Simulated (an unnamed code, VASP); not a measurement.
One calculation of Re, two programs

The input INCAR:

```
SYSTEM = Re
PREC = Accurate
ENCUT = 520
EDIFF = 1E-6
ISMEAR = -1
SIGMA = 0.1
LREAL = .False.
LASPH = .True.
NELM = 100
ALGO = Normal
ISIF = 2
LWAVE = .False.
LCHARG = .False.
GGA = RP
NBANDS = 14
```

File KPOINTS:

```
Automatic mesh
0
Gamma
  16 16 8
  0 0 0
```

The input POSCAR:

```
Re
1.0
   -1.8728717959      1.5388279936      1.3727851037
    1.5388279936     -1.8728717959      1.3727851037
    3.4685093557      3.4685093557     -1.9845869393
Re
2
Direct
    0.9583635481      0.0416364519      1.0000000000
    0.7916364519      0.2083635481      0.5000000000
```

Input for the unnamed code:

```yaml
crystal:
  lattice:
    - [-1.8728717959, 1.5388279936, 1.3727851037]
    - [1.5388279936, -1.8728717959, 1.3727851037]
    - [3.4685093557, 3.4685093557, -1.9845869393]
  atoms:
    - { symbol: Re, position: [0.9583635481, 0.0416364519, 1.0] }
    - { symbol: Re, position: [0.7916364519, 0.2083635481, 0.5] }
hamiltonian:
  xc: rpbe
  pseudopotentials:
    kind: paw
    paw:
      Re: "pseudopotentials/Re.paw"
basis:
  ecutwfc: 420
  fft_grid_basis: typed
kpoints:
  mp_grid: { grid: [16, 16, 8], shift: [0, 0, 0] }
magnetization:
  spin_polarized: false
scf:
  occupations: { method: fermi_dirac, width: 0.1 }
  lower_state_search: "off"
output:
  stress: true
```

Alike in both runs: task single point; functional RPBE; k mesh 16 × 16 × 8; occupations fermi-dirac, width 0.1 eV; no spin polarisation.

```csv
,VASP,unnamed code
version,VASP 6.6.1,unnamed code
potentials or method,"VASP PAW PBE potentials, release 64 (Re)","plane waves (420 eV) with PAW, scalar-relativistic"
plane-wave cutoff (eV),520,420
valence electrons in the cell,14,30
```

The unnamed code gave:

- pressure (GPa): 0.0
- traceless stress, the component that is largest in VASP (GPa): -0.11

**Question.** Which values does VASP return?

**Answer.** Pressure (GPa): -0.7; traceless stress, the component that is largest in VASP (GPa): -0.21.

VASP's potentials were made for PBE, not for RPBE. The functional is the same, so the differences come from potentials, cutoffs and numerics. VASP's potentials hold 14 valence electrons a cell and the unnamed code's 30, so a difference there can come from the potentials and not from the codes.

Neither program's run includes spin-orbit coupling.

Time and hardware:

- unnamed code: 2.7 s of wall time on 2 threads of an AMD EPYC 9R45 (Zen 5).

Each time is that of a single run on a shared host, so it is rough. A run may also have computed things that aren't shown. The unnamed code was a development build.
